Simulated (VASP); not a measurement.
## AlP: single point with LDA

The system is AlP, a slab with vacuum.

```
Al P
1.0
     3.96400    0.00000    0.00000
    -1.98200    3.43292    0.00000
     0.00000    0.00000   28.00000
Al P
1 1
Direct
  0.33333 0.66667 0.50000
  0.66667 0.33333 0.50000
```

- Program: VASP 6.6.1
- Task: single point
- Functional: LDA
- Potentials or basis: VASP PAW LDA potentials, release 64 (Al, P)
- Cutoff: 400 eV
- k mesh: 9 × 9 × 1
- Occupations: gaussian, width 0.02 eV
- Spin: no spin polarisation

```json
{"Band gap on the k mesh": "2.03 eV (least direct gap 2.53 eV)"}
```

Levels at points of the mesh, in eV from the valence-band top:
| k point | band 2 | band 3 | band 4 | band 5 | band 6 | band 7 |
| --- | --- | --- | --- | --- | --- | --- |
| (0.00, 0.00, 0.00) | -1.89 | -0.97 | -0.97 | 2.03 | 4.42 | 4.42 |

Run time: 68 s on 1 thread of Intel(R) Xeon(R) Platinum 8375C CPU @ 2.90GHz (Ice Lake), with other jobs on the host, peak memory 0.3 GiB.
